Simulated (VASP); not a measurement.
# GaN (g.b) in VASP: single point with PBEsol+D3(BJ)

Aim: the single point of GaN (g.b) with PBEsol+D3(BJ).

All numbers are computed with VASP 6.6.1; they aren't measurements. Logs are shortened: lines on timing, memory, paths and dates and some standing lists are left out, and cuts for length are marked.

## 1. The cell of the first run

The cell holds a slab with vacuum, 2 atoms: a = 3.151 Å, b = 3.151 Å, c = 21.340 Å, α = 90.00°, β = 90.00°, γ = 120.00°.

## 2. Single point, PBEsol+D3(BJ)

Contents of INCAR:

```
SYSTEM = GaN
PREC     = Accurate       ! precision mode
ENCUT    = 520            ! plane-wave cutoff, eV
EDIFF    = 1E-6           ! SCF threshold, eV
ISMEAR   = 0              ! smearing method
SIGMA    = 0.04           ! smearing width, eV
LREAL    = .False.        ! projectors in reciprocal space
LASPH    = .True.         ! aspherical terms in the spheres
NELM     = 120            ! most SCF steps
ALGO     = Normal         ! electronic algorithm
ISIF     = 2              ! what is computed and relaxed
LWAVE    = .False.        ! write WAVECAR
LCHARG   = .False.        ! write CHGCAR
LDIPOL   = .True.       
IDIPOL   = 3            
DIPOL    = 0.5 0.5 0.641
GGA      = PS             ! functional
IVDW     = 12             ! dispersion correction
NBANDS   = 16             ! bands
GGA_COMPAT= .False.      
NELMDL   = -8
```

Contents of KPOINTS:

```
Automatic mesh
0
Gamma
  12 12 1
  0 0 0
```

Contents of POSCAR:

```
GaN
1.0
    3.1512734895      0.0000000000      0.0000000000
   -1.5756367447      2.7290828962      0.0000000000
    0.0000000000      0.0000000000     21.3400000000
Ga N
1 1
Direct
    0.3333333333      0.6666666667      0.6404832492
    0.0000000000      0.0000000000      0.6419198544
```

Potentials or basis: VASP PAW PBE potentials, release 64 (Ga_d, N).

Command:

```console
cat potpaw_PBE.64/Ga_d/POTCAR potpaw_PBE.64/N/POTCAR > POTCAR
mpirun -np 1 vasp_std > vasp.out
```

OUTCAR:

```text
SYSTEM = GaN
   PREC = Accurate
   ENCUT = 520
   EDIFF = 1E-6
   ISMEAR = 0
   LREAL = .False.
   LASPH = .True.
   NELM = 120
   ISIF = 2
   GGA = PS
   IVDW = 12
   NELMDL = -8
 IVDW          = 12

 ion  position               nearest neighbor table
   1  0.333  0.667  0.640-   2 1.82   2 1.82   2 1.82
   2  0.000  0.000  0.642-   1 1.82   1 1.82   1 1.82

  LATTYP: Found a hexagonal cell.
 ALAT       =     3.1512734895
 C/A-ratio  =     6.7718654287

  Lattice vectors:

 A1 = (   3.1512734895,   0.0000000000,   0.0000000000)
 A2 = (  -1.5756367447,   2.7290828962,   0.0000000000)
 A3 = (   0.0000000000,   0.0000000000,  21.3400000000)

Analysis of symmetry for initial positions (statically):
=====================================================================
 Subroutine PRICEL returns:
 Original cell was already a primitive cell.

 Routine SETGRP: Setting up the symmetry group for a
 hexagonal supercell.

 Subroutine GETGRP returns: Found  6 space group operations
 (whereof  6 operations were pure point group operations)
 out of a pool of 24 trial point group operations.

The static configuration has the point symmetry C_3v.

Analysis of symmetry for dynamics (positions and initial velocities):
=====================================================================
 Subroutine PRICEL returns:
 Original cell was already a primitive cell.

 Routine SETGRP: Setting up the symmetry group for a
 hexagonal supercell.

 Subroutine GETGRP returns: Found  6 space group operations
 (whereof  6 operations were pure point group operations)
 out of a pool of 24 trial point group operations.

The dynamic configuration has the point symmetry C_3v.

 Subroutine INISYM returns: Found  6 space group operations
 (whereof  6 operations are pure point group operations),
 and found     1 'primitive' translations

----------------------------------------------------------------------------------------

                                     Primitive cell

  volume of cell :     183.5258

  direct lattice vectors                    reciprocal lattice vectors
     3.151273489  0.000000000  0.000000000     0.317332026  0.183211730  0.000000000
    -1.575636745  2.729082896  0.000000000     0.000000000  0.366423461  0.000000000
     0.000000000  0.000000000 21.340000000     0.000000000  0.000000000  0.046860356

  length of vectors
     3.151273489  3.151273489 21.340000000     0.366423461  0.366423461  0.046860356

  position of ions in fractional coordinates (direct lattice)
     0.333333333  0.666666667  0.640483249
     0.000000000  0.000000000  0.641919854

  ion indices of the primitive-cell ions
   primitive index   ion index
                 1           1
                 2           2

----------------------------------------------------------------------------------------

 KPOINTS: Automatic mesh

Automatic generation of k-mesh.
 Grid dimensions read from file:
 generate k-points for:   12   12    1

 Generating k-lattice:

  Cartesian coordinates                     Fractional coordinates (reciprocal lattice)
     0.026444335  0.015267644  0.000000000     0.083333333  0.000000000  0.000000000
     0.000000000  0.030535288  0.000000000     0.000000000  0.083333333  0.000000000
     0.000000000  0.000000000  0.046860356     0.000000000  0.000000000  1.000000000

  Length of vectors
     0.030535288  0.030535288  0.046860356

  Shift w.r.t. Gamma in fractional coordinates (k-lattice)
     0.000000000  0.000000000  0.000000000

 Subroutine IBZKPT returns following result:
 ===========================================

 Found     19 irreducible k-points:

 Following reciprocal coordinates:
            Coordinates               Weight
  0.000000  0.000000  0.000000      1.000000
  0.083333 -0.000000  0.000000      6.000000
  0.166667 -0.000000  0.000000      6.000000
  0.250000  0.000000  0.000000      6.000000
  0.333333  0.000000  0.000000      6.000000
  0.416667  0.000000  0.000000      6.000000
[... 11 lines left out ...]
  0.333333  0.250000  0.000000     12.000000
  0.333333  0.333333  0.000000      2.000000
   k-points           NKPTS =     19   k-points in BZ     NKDIM =     19   number of bands    NBANDS=     16
   number of dos      NEDOS =    301   number of ions     NIONS =      2
   total plane-waves  NPLWV =  92160
   dimension x,y,z NGX =    24 NGY =   24 NGZ =  160
   dimension x,y,z NGXF=    48 NGYF=   48 NGZF=  320
   ions per type =               1   1
   NGX,Y,Z   is equivalent  to a cutoff of  12.66, 12.66, 12.46 a.u.
   NGXF,Y,Z  is equivalent  to a cutoff of  25.32, 25.32, 24.93 a.u.
 SYSTEM =  GaN
   PREC   = accura    normal or accurate (medium, high low for compatibility)
   ISTART =      0    job   : 0-new  1-cont  2-samecut
   ICHARG =      2    charge: 1-file 2-atom 10-const
   ISPIN  =      1    spin polarized calculation?
   LNONCOLLINEAR =      F non collinear calculations
   LSORBIT =      F    spin-orbit coupling
   LASPH  =      T    aspherical Exc in radial PAW
   ENCUT  =  520.0 eV  38.22 Ry    6.18 a.u.   5.86  5.86 39.68*2*pi/ulx,y,z
   NELM   =    120;   NELMIN=  2; NELMDL= -8     # of ELM steps
   EDIFF  = 0.1E-05   stopping-criterion for ELM
   LREAL  =      F    real-space projection
   EDIFFG = 0.1E-04   stopping-criterion for IOM
   NSW    =      0    number of steps for IOM
   IBRION =     -1    ionic relax: 0-MD 1-quasi-New 2-CG
   NFREE  =      0    steps in history (QN), initial steepest desc. (CG)
   ISIF   =      2    stress and relaxation
   ISYM   =      2    0-nonsym 1-usesym 2-fastsym
   POTIM  = 0.5000    time-step for ionic-motion
   TEBEG  =    0.0;   TEEND  =   0.0 temperature during run
   PSTRESS=    0.0 pullay stress
   NELECT =      18.0000    total number of electrons
   NUPDOWN=      -1.0000    fix difference up-down
   EMIN   =  10.00;   EMAX   =-10.00  energy-range for DOS
   EFERMI =   0.00;   METHOD = LEGACY
   ISMEAR =     0;   SIGMA  =   0.04  broadening in eV -4-tet -1-fermi 0-gaus
   EFERMI_NEDOS =   21; number of points for ismear=-14 and -15
   IALGO  =     38    algorithm
   IMIX   =      4    mixing-type and parameters
     AMIX     =   0.40;   BMIX     =  1.00
     AMIX_MAG =   1.60;   BMIX_MAG =  1.00
  volume/ion in A,a.u.               =      91.76       619.25
  Fermi-wavevector in a.u.,A,eV,Ry     =   0.754976  1.426698  7.755172  0.569989
  Thomas-Fermi vector in A             =   1.852766
   LORBIT       =      0    0 simple, 1 ext, 2 COOP (PROOUT), +10 PAW based schemes
   GGA     = PS    functional components
   LHFCALC =     F    Hartree Fock is set to
   AEXX    =    0.0000 exact exchange contribution
   IVDW    =    12    specifies the selected vdW correction
   LEPSILON=     F    determine dielectric tensor
   LRPA    =     F    only Hartree local field effects (RPA)
 non-spin polarized calculation
 Gauss-broadening in eV      SIGMA  =   0.04
  energy-cutoff  :      520.00
  volume of cell :      183.53
 maximum number of plane-waves:      4986
 NGX is ok and might be reduce to    24
   NGX = 11   NGY = 11   NGZ = 79

 dipolmoment           0.000000      0.000000     -0.000000 electrons x Angstroem

 number of electron      18.0000007 magnetization

 dipolmoment           0.000000      0.000000      0.008889 electrons x Angstroem

 Free energy of the ion-electron system (eV)
  ---------------------------------------------------
  ext. energy  EPLUGINS =         0.00000000
  ---------------------------------------------------
  free energy    TOTEN  =       -12.24425761 eV

  energy without entropy =      -12.24425761  energy(sigma->0) =      -12.24425761

 E-fermi :  -3.9495     XC(G=0):  -2.1291

 val. band max:       -4.1229327418   @ k =   0.3333   0.3333   0.0000
 cond. band min:      -1.6199261221   @ k =   0.0000   0.0000   0.0000
 fundamental gap:      2.5030066197
 Fermi energy:        -3.9495000767

 k-point     1 :       0.0000    0.0000    0.0000
  band No.  band energies     occupation
      1     -19.6076      2.00000
      2     -17.4134      2.00000
      3     -17.4134      2.00000
      4     -17.0788      2.00000
      5     -17.0788      2.00000
      6     -16.4337      2.00000
[... 8 lines left out ...]
     15       2.9628      0.00000
     16       3.3938      0.00000

 k-point     2 :       0.0833   -0.0000    0.0000
  band No.  band energies     occupation
      1     -19.5468      2.00000
      2     -17.4152      2.00000
      3     -17.3903      2.00000
      4     -17.0894      2.00000
      5     -17.0803      2.00000
      6     -16.3997      2.00000
[... 8 lines left out ...]
     15       3.1292      0.00000
     16       3.4708      0.00000

 k-point     3 :       0.1667   -0.0000    0.0000
  band No.  band energies     occupation
      1     -19.3841      2.00000
      2     -17.4121      2.00000
      3     -17.3260      2.00000
      4     -17.1177      2.00000
      5     -17.0843      2.00000
      6     -16.2917      2.00000
[... 8 lines left out ...]
     15       3.5893      0.00000
     16       3.6907      0.00000

 k-point     4 :       0.2500    0.0000    0.0000
  band No.  band energies     occupation
      1     -19.1758      2.00000
      2     -17.3870      2.00000
      3     -17.2356      2.00000
      4     -17.1553      2.00000
      5     -17.0896      2.00000
      6     -16.0897      2.00000
[... 8 lines left out ...]
     15       4.0726      0.00000
     16       4.1463      0.00000
[... 229 lines left out ...]
 k-point    17 :       0.2500    0.2500    0.0000
  band No.  band energies     occupation
      1     -18.8238      2.00000
      2     -17.3456      2.00000
      3     -17.2046      2.00000
      4     -17.1251      2.00000
      5     -17.0624      2.00000
      6     -15.2225      2.00000
[... 8 lines left out ...]
     15       5.6864      0.00000
     16       5.7692      0.00000

 k-point    18 :       0.3333    0.2500    0.0000
  band No.  band energies     occupation
      1     -18.7704      2.00000
      2     -17.3283      2.00000
      3     -17.2091      2.00000
      4     -17.1350      2.00000
      5     -17.0498      2.00000
      6     -14.9375      2.00000
[... 8 lines left out ...]
     15       6.5139      0.00000
     16       6.7431      0.00000

 k-point    19 :       0.3333    0.3333    0.0000
  band No.  band energies     occupation
      1     -18.7480      2.00000
      2     -17.3290      2.00000
      3     -17.2061      2.00000
      4     -17.1434      2.00000
      5     -17.0501      2.00000
      6     -14.8177      2.00000
[... 8 lines left out ...]
     15       7.3775      0.00000
     16       7.6813      0.00000

------------------------ aborting loop because EDIFF is reached ----------------------------------------

 vacuum level on the upper side and lower side of the slab       (xc-potential included)         0.048        -0.125

 Edisp (eV)   -0.13361

 E8    (eV) :    -0.0872

  FORCE on cell =-STRESS in cart. coord.  units (eV):
  Direction    XX          YY          ZZ          XY          YZ          ZX
  --------------------------------------------------------------------------------------
  -------------------------------------------------------------------------------------
  Total       1.02212     1.02212     0.22034     0.00000     0.00000    -0.00000
  in kB       8.92305     8.92305     1.92355     0.00000     0.00000    -0.00000
  external pressure =        6.59 kB  Pullay stress =        0.00 kB

 VOLUME and BASIS-vectors are now :
 -----------------------------------------------------------------------------
  energy-cutoff  :      520.00
  volume of cell :      183.53
      direct lattice vectors                 reciprocal lattice vectors
     3.151273489  0.000000000  0.000000000     0.317332026  0.183211730  0.000000000
    -1.575636745  2.729082896  0.000000000     0.000000000  0.366423461  0.000000000
     0.000000000  0.000000000 21.340000000     0.000000000  0.000000000  0.046860356

 POSITION                                       TOTAL-FORCE (eV/Angst)
 -----------------------------------------------------------------------------------
     -0.00000      1.81939     13.66791        -0.000000      0.000000      0.110726
      0.00000      0.00000     13.69857         0.000000     -0.000000     -0.110726
 -----------------------------------------------------------------------------------
    total drift:                               -0.000009      0.000006     -0.000188

  FREE ENERGIE OF THE ION-ELECTRON SYSTEM (eV)
  ---------------------------------------------------
  free  energy   TOTEN  =       -12.3778671750 eV

  energy  without entropy=      -12.3778671750  energy(sigma->0) =      -12.37786717

 vacuum level on the upper side and lower side of the slab         1.228         1.092
```

It took 100 s on 1 thread of Intel Xeon Platinum 8559C (Emerald Rapids), shared host; peak memory 0.3 GiB.

Results:

```yaml
Free_energy: -12.3779 eV
Largest_force: 0.111 eV/Å
Band_gap_on_the_k_mesh: 2.50 eV, indirect (least direct gap 2.68 eV)
Dispersion_energy_per_atom: -0.067 eV
```

Forces on the atoms (eV/Å):
```
Ga   0.000  0.000  0.111
N    0.000  0.000 -0.111
```

Caveat: the PAW data sets were made with another functional, which shifts forces and pressure a little.
